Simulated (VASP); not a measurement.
# Se (P3_121) in VASP: notebook

The runs below take Se through relaxation of cell and atoms, single point, with PBE.

All numbers are computed with VASP 6.6.1; they aren't measurements. Logs are shortened: lines on timing, memory, paths and dates and some standing lists are left out, and cuts for length are marked.

## Step 1: The cell of the first run

It takes space group P3_121 (No. 152, trigonal). Conventional cell: a = 3.814 Å, b = 3.814 Å, c = 5.010 Å, α = 90.00°, β = 90.00°, γ = 120.00°. Within 3.2 Å of Se (site symmetry 2) lie 6 Se at 2.39 to 2.99 Å.

## Step 2: Relaxation of cell and atoms, PBE, target pressure 10 GPa, at which the enthalpy is minimised

File INCAR:

```
SYSTEM = Se
PREC = Accurate
ENCUT = 600
EDIFF = 1E-6
ISMEAR = 0
SIGMA = 0.01
LREAL = .False.
LASPH = .True.
NELM = 100
ALGO = Normal
ISIF = 3
LWAVE = .False.
LCHARG = .False.
GGA = PE
IBRION = 2
NSW = 70
EDIFFG = -0.008
PSTRESS = 100.0
```

File KPOINTS:

```
Automatic mesh
0
Gamma
  12 12 8
  0 0 0
```

File POSCAR:

```
Se
1.0
    3.8136299351      0.0000000000      0.0000000000
   -1.9068149675      3.3027004044      0.0000000000
    0.0000000000      0.0000000000      5.0100038417
Se
3
Direct
    0.2591868532      0.0000000000      0.3333333333
    0.0000000000      0.2591868532      0.6666666667
    0.7408131468      0.7408131468      0.0000000000
```

Potentials or basis: VASP PAW PBE potentials, release 64 (Se).

Command:

```bash
$ cat potpaw_PBE.64/Se/POTCAR > POTCAR
$ mpirun -np 1 vasp_std > vasp.out
```

OUTCAR:

```text
SYSTEM = Se
   PREC = Accurate
   ENCUT = 600
   EDIFF = 1E-6
   ISMEAR = 0
   LREAL = .False.
   LASPH = .True.
   NELM = 100
   ISIF = 3
   GGA = PE
   IBRION = 2
   NSW = 70
   EDIFFG = -0.008
   PSTRESS = 100.0

 ion  position               nearest neighbor table
   1  0.259  0.000  0.333-   3 2.39   2 2.39
   2  0.000  0.259  0.667-   3 2.39   1 2.39
   3  0.741  0.741  0.000-   2 2.39   1 2.39

  LATTYP: Found a hexagonal cell.
 ALAT       =     3.8136299351
 C/A-ratio  =     1.3137100156

  Lattice vectors:

 A1 = (   3.8136299351,   0.0000000000,   0.0000000000)
 A2 = (  -1.9068149675,   3.3027004044,   0.0000000000)
 A3 = (   0.0000000000,   0.0000000000,   5.0100038417)

Analysis of symmetry for initial positions (statically):
=====================================================================
 Subroutine PRICEL returns:
 Original cell was already a primitive cell.

 Routine SETGRP: Setting up the symmetry group for a
 hexagonal supercell.

 Subroutine GETGRP returns: Found  6 space group operations
 (whereof  2 operations were pure point group operations)
 out of a pool of 24 trial point group operations.

The static configuration has the point symmetry C_2 .
 The point group associated with its full space group is D_3 .

Analysis of symmetry for dynamics (positions and initial velocities):
=====================================================================
 Subroutine PRICEL returns:
 Original cell was already a primitive cell.

 Routine SETGRP: Setting up the symmetry group for a
 hexagonal supercell.

 Subroutine GETGRP returns: Found  6 space group operations
 (whereof  2 operations were pure point group operations)
 out of a pool of 24 trial point group operations.

The dynamic configuration has the point symmetry C_2 .
 The point group associated with its full space group is D_3 .

 Subroutine INISYM returns: Found  6 space group operations
 (whereof  2 operations are pure point group operations),
 and found     1 'primitive' translations

----------------------------------------------------------------------------------------

                                     Primitive cell

  volume of cell :      63.1024

  direct lattice vectors                    reciprocal lattice vectors
     3.813629935  0.000000000  0.000000000     0.262217367  0.151391267  0.000000000
    -1.906814967  3.302700404  0.000000000     0.000000000  0.302782535  0.000000000
     0.000000000  0.000000000  5.010003842     0.000000000  0.000000000  0.199600645

  length of vectors
     3.813629935  3.813629935  5.010003842     0.302782535  0.302782535  0.199600645

  position of ions in fractional coordinates (direct lattice)
     0.259186853  0.000000000  0.333333333
     0.000000000  0.259186853  0.666666667
     0.740813147  0.740813147  0.000000000

  ion indices of the primitive-cell ions
   primitive index   ion index
                 1           1
                 2           2
                 3           3

----------------------------------------------------------------------------------------

 KPOINTS: Automatic mesh

Automatic generation of k-mesh.
 Grid dimensions read from file:
 generate k-points for:   12   12    8

 Generating k-lattice:

  Cartesian coordinates                     Fractional coordinates (reciprocal lattice)
     0.021851447  0.012615939  0.000000000     0.083333333  0.000000000  0.000000000
     0.000000000  0.025231878  0.000000000     0.000000000  0.083333333  0.000000000
     0.000000000  0.000000000  0.024950081     0.000000000  0.000000000  0.125000000

  Length of vectors
     0.025231878  0.025231878  0.024950081

  Shift w.r.t. Gamma in fractional coordinates (k-lattice)
     0.000000000  0.000000000  0.000000000

 Subroutine IBZKPT returns following result:
 ===========================================

 Found    131 irreducible k-points:

 Following reciprocal coordinates:
            Coordinates               Weight
  0.000000  0.000000  0.000000      1.000000
  0.083333  0.000000  0.000000      6.000000
  0.166667  0.000000  0.000000      6.000000
  0.250000  0.000000  0.000000      6.000000
  0.333333  0.000000  0.000000      6.000000
  0.416667  0.000000  0.000000      6.000000
[... 16 lines left out ...]
  0.166667  0.000000  0.125000      6.000000
  0.000000  0.166667  0.125000      6.000000
 [... further k-points ...]
   k-points           NKPTS =    131   k-points in BZ     NKDIM =    131   number of bands    NBANDS=     13
   number of dos      NEDOS =    301   number of ions     NIONS =      3
   total plane-waves  NPLWV =  36000
   dimension x,y,z NGX =    30 NGY =   30 NGZ =   40
   dimension x,y,z NGXF=    60 NGYF=   60 NGZF=   80
   ions per type =               3
   NGX,Y,Z   is equivalent  to a cutoff of  13.08, 13.08, 13.27 a.u.
   NGXF,Y,Z  is equivalent  to a cutoff of  26.16, 26.16, 26.55 a.u.
 SYSTEM =  Se
   PREC   = accura    normal or accurate (medium, high low for compatibility)
   ISTART =      0    job   : 0-new  1-cont  2-samecut
   ICHARG =      2    charge: 1-file 2-atom 10-const
   ISPIN  =      1    spin polarized calculation?
   LNONCOLLINEAR =      F non collinear calculations
   LSORBIT =      F    spin-orbit coupling
   LASPH  =      T    aspherical Exc in radial PAW
   ENCUT  =  600.0 eV  44.10 Ry    6.64 a.u.   7.62  7.62 10.01*2*pi/ulx,y,z
   NELM   =    100;   NELMIN=  2; NELMDL= -5     # of ELM steps
   EDIFF  = 0.1E-05   stopping-criterion for ELM
   LREAL  =      F    real-space projection
   EDIFFG = -.8E-02   stopping-criterion for IOM
   NSW    =     70    number of steps for IOM
   IBRION =      2    ionic relax: 0-MD 1-quasi-New 2-CG
   NFREE  =      1    steps in history (QN), initial steepest desc. (CG)
   ISIF   =      3    stress and relaxation
   ISYM   =      2    0-nonsym 1-usesym 2-fastsym
   POTIM  = 0.5000    time-step for ionic-motion
   TEBEG  =    0.0;   TEEND  =   0.0 temperature during run
   PSTRESS=  100.0 pullay stress
   NELECT =      18.0000    total number of electrons
   NUPDOWN=      -1.0000    fix difference up-down
   EMIN   =  10.00;   EMAX   =-10.00  energy-range for DOS
   EFERMI =   0.00;   METHOD = LEGACY
   ISMEAR =     0;   SIGMA  =   0.01  broadening in eV -4-tet -1-fermi 0-gaus
   EFERMI_NEDOS =   21; number of points for ismear=-14 and -15
   IALGO  =     38    algorithm
   IMIX   =      4    mixing-type and parameters
     AMIX     =   0.40;   BMIX     =  1.00
     AMIX_MAG =   1.60;   BMIX_MAG =  1.00
  volume/ion in A,a.u.               =      21.03       141.95
  Fermi-wavevector in a.u.,A,eV,Ry     =   1.077665  2.036491 15.801284  1.161362
  Thomas-Fermi vector in A             =   2.213583
   LORBIT       =      0    0 simple, 1 ext, 2 COOP (PROOUT), +10 PAW based schemes
   GGA     = PE    functional components
   LHFCALC =     F    Hartree Fock is set to
   AEXX    =    0.0000 exact exchange contribution
   IVDW    =     0    specifies the selected vdW correction
   LEPSILON=     F    determine dielectric tensor
   LRPA    =     F    only Hartree local field effects (RPA)
 conjugate gradient relaxation of ions
 non-spin polarized calculation
 Gauss-broadening in eV      SIGMA  =   0.01
  energy-cutoff  :      600.00
  volume of cell :       63.10
 maximum number of plane-waves:      2144
   NGX = 15   NGY = 15   NGZ = 21

--------------------------------------- Ionic step        1  -------------------------------------------

 number of electron      17.9999999 magnetization

 Free energy of the ion-electron system (eV)
  ---------------------------------------------------
  ext. energy  EPLUGINS =         0.00000000
  ---------------------------------------------------
  free energy    TOTEN  =       -10.01793303 eV

  energy without entropy =      -10.01793303  energy(sigma->0) =      -10.01793303

------------------------ aborting loop because EDIFF is reached ----------------------------------------

  FORCE on cell =-STRESS in cart. coord.  units (eV):
  Direction    XX          YY          ZZ          XY          YZ          ZX
  --------------------------------------------------------------------------------------
  -------------------------------------------------------------------------------------
  Total        4.7172564      4.7172564      6.0287938      0.0000000      0.0000000      0.0000000
  in kB      119.7717180    119.7717180    153.0718132      0.0000000      0.0000000      0.0000000
  external PRESSURE =      30.8717497 kB  Pullay stress =     100.0000000 kB

 VOLUME and BASIS-vectors are now :
 -----------------------------------------------------------------------------
  energy-cutoff  :      600.00
  volume of cell :       63.10
      direct lattice vectors                 reciprocal lattice vectors
     3.813629935  0.000000000  0.000000000     0.262217367  0.151391267  0.000000000
    -1.906814967  3.302700404  0.000000000     0.000000000  0.302782535  0.000000000
     0.000000000  0.000000000  5.010003842     0.000000000  0.000000000  0.199600645
[... 1029 lines left out ...]
  FREE ENERGIE OF THE ION-ELECTRON SYSTEM (eV)
  ---------------------------------------------------
  free  energy   TOTEN  =       -10.0697148928 eV

  energy  without entropy=      -10.0697101419  energy(sigma->0) =      -10.06971252

  enthalpy is  TOTEN    =        -6.1367286043 eV   P V=        3.9329862885

--------------------------------------- Ionic step        8  -------------------------------------------

 number of electron      18.0000000 magnetization

 Free energy of the ion-electron system (eV)
  ---------------------------------------------------
  ext. energy  EPLUGINS =         0.00000000
  ---------------------------------------------------
  free energy    TOTEN  =       -10.05230568 eV

  energy without entropy =      -10.05230537  energy(sigma->0) =      -10.05230553

 E-fermi :   5.6665     XC(G=0): -10.2378

 val. band max:        5.6445849688   @ k =   0.3333   0.3333   0.5000
 cond. band min:       5.6869719223   @ k =   0.3333   0.3333   0.5000
 fundamental gap:      0.0423869535
 Fermi energy:         5.6665254413

 k-point     1 :       0.0000    0.0000    0.0000
  band No.  band energies     occupation
      1     -11.3559      2.00000
      2      -6.9439      2.00000
      3      -6.9439      2.00000
      4       1.9348      2.00000
      5       2.4262      2.00000
      6       2.4262      2.00000
      7       3.5405      2.00000
      8       3.5405      2.00000
      9       4.5179      2.00000
     10       6.9174      0.00000
     11       6.9174      0.00000
     12       7.8258      0.00000
     13      11.7520      0.00000
[... 390 lines left out ...]
 POSITION                                       TOTAL-FORCE (eV/Angst)
 -----------------------------------------------------------------------------------
     -0.84808      3.24560      1.71869         0.001626      0.000000      0.000000
     -0.51289      0.88834      3.43737        -0.000813      0.001408     -0.000000
      1.36096      2.35725      0.00000        -0.000813     -0.001408     -0.000000
 -----------------------------------------------------------------------------------
    total drift:                               -0.000000     -0.000001     -0.000000

  FREE ENERGIE OF THE ION-ELECTRON SYSTEM (eV)
  ---------------------------------------------------
  free  energy   TOTEN  =       -10.0523056805 eV

  energy  without entropy=      -10.0523053717  energy(sigma->0) =      -10.05230553

  enthalpy is  TOTEN    =        -6.1379036157 eV   P V=        3.9144020647

 reached required accuracy - stopping structural energy minimisation
```

Wall time 3.8 min (1 thread of AMD EPYC 9R45 (Zen 5), shared host); peak memory 0.24 GiB.

What came out:

| Item | Value |
| --- | --- |
| Free energy | -10.0523 eV |
| Relaxed volume | 20.91 Å³/atom |
| Relaxed cell | a = 3.748 Å, b = 3.748 Å, c = 5.156 Å, α = 90.00°, β = 90.00°, γ = 120.00° |
| Space group after relaxing (to 0.1 Å) | P3_121 (No. 152) |
| Energy change on relaxing (the run minimises the enthalpy) | -11.5 meV/atom |
| Ionic steps | 8 |
| Pressure after relaxing | 10.0 GPa |
| Band gap on the k mesh | 0.04 eV |

The path:
| step | energy change (eV) | largest force (eV/Å) | pressure (GPa) | volume (Å³) |
| --- | --- | --- | --- | --- |
| 1 | 0.0000 | 0.5619 | 13.09 | 63.10 |
| 2 | -0.2358 | 0.0992 | 5.39 | 66.87 |
| 3 | -0.1475 | 0.1968 | 8.98 | 64.94 |
| 4 | -0.1155 | 0.1433 | 9.34 | 64.23 |
| 5 | -0.0180 | 0.0313 | 10.51 | 62.46 |
| 6 | -0.0225 | 0.0354 | 10.45 | 62.53 |
| 7 | -0.0518 | 0.0509 | 9.26 | 63.01 |
| 8 | -0.0344 | 0.0016 | 9.99 | 62.72 |

Final structure:
```cif
data_structure
_symmetry_space_group_name_H-M 'P 1'
_symmetry_Int_Tables_number 1
_cell_length_a 3.7477
_cell_length_b 3.7477
_cell_length_c 5.1561
_cell_angle_alpha 90.000
_cell_angle_beta 90.000
_cell_angle_gamma 120.000
_cell_volume 62.72
loop_
_atom_site_label
_atom_site_type_symbol
_atom_site_fract_x
_atom_site_fract_y
_atom_site_fract_z
_atom_site_occupancy
Se1 Se 0.27371 0.00000 0.33333 1
Se2 Se 0.00000 0.27371 0.66667 1
Se3 Se 0.72629 0.72629 0.00000 1
```

Caveat: the cell is relaxed towards a set pressure, so the run minimises the enthalpy, not the energy. A k mesh can miss the band edges.

(Part 1 of 2 ends here.)
